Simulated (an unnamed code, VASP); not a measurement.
AlAs: VASP beside the unnamed code

File INCAR:

```
PREC     = Accurate       # precision mode
ENCUT    = 500            # plane-wave cutoff, eV
EDIFF    = 1E-6           # SCF threshold, eV
ISMEAR   = 0              # smearing method
SIGMA    = 0.016          # smearing width, eV
LREAL    = F              # projectors in reciprocal space
LASPH    = T              # aspherical terms in the spheres
NELM     = 120            # most SCF steps
ALGO     = Normal         # electronic algorithm
ISIF     = 2              # what is computed and relaxed
LWAVE    = F              # write WAVECAR
LCHARG   = T              # write CHGCAR
GGA      = PE             # functional
LELF     = T              # ELF
LVHAR    = T            
NBANDS   = 11             # bands
GGA_COMPAT= F
```

File KPOINTS:

```
regular mesh
0
Gamma
  8 8 8
```

Contents of POSCAR:

```
AlAs
1.0
    0.0000000000      2.8304000000      2.8304000000
    2.8304000000      0.0000000000      2.8304000000
    2.8304000000      2.8304000000      0.0000000000
As Al
1 1
Direct
    0.7500000000      0.7500000000      0.7500000000
    0.0000000000      0.0000000000      0.0000000000
```

Contents of input.yaml:

```yaml
crystal:
  lattice:
    - [0.0, 2.8304, 2.8304]
    - [2.8304, 0.0, 2.8304]
    - [2.8304, 2.8304, 0.0]
  atoms:
    - { symbol: As, position: [0.75, 0.75, 0.75] }
    - { symbol: Al, position: [0.0, 0.0, 0.0] }
hamiltonian:
  xc: pbe
  pseudopotentials: { kind: paw }
kpoints:
  mp_grid: { grid: [8, 8, 8] }
scf:
  occupations: { method: gaussian, width: 0.016 }
output:
  forces: true
  stress: true
  eigenvalues: true
  write_density: true
  write_potential: true
  elf: true
  volumetric_format: npy
```

Alike in both runs: task single point; functional PBE; k mesh 8 × 8 × 8; occupations gaussian, width 0.016 eV; no spin polarisation.

```csv
,VASP,unnamed code
version,VASP 6.6.1,unnamed code
potentials or method,"VASP PAW PBE potentials, release 64 (As, Al)",unnamed-code PAW
plane-wave cutoff (eV),500,420
valence electrons in the cell,8,18
```

The unnamed code gave:

| Property | Result |
| --- | --- |
| gap on the k mesh at the Fermi level (eV) | 1.44 |
| least direct gap on the mesh (eV) | 2.05 |
| pressure (GPa) | 2.6 |

Q: What did VASP give for the same quantities?

A: gap on the k mesh at the Fermi level (eV): 1.43; least direct gap on the mesh (eV): 2.06; pressure (GPa): 2.8.

VASP's potentials hold 8 valence electrons a cell and the unnamed code's 18, so a difference there can come from the potentials and not from the codes.

Cost of the runs:

|  | VASP | unnamed code |
| --- | --- | --- |
| wall time | not given | 5.7 s |
| run on | 1 core | 2 threads |
| processor | Intel Xeon Platinum 8259CL (Skylake/Cascade Lake) | Intel Xeon at 2.5 GHz (Skylake/Cascade Lake) |
| launch command | `mpirun -np 1 vasp_std > vasp.out` | `dft run input.yaml --threads 2 --pin off --max-ram 5632MiB --backend cpu --events-out ev --progress --plain --runs-dir out` |

Each run was timed once on a shared host, so it is rough. A time includes anything else that the run computed. The unnamed code was a development build.
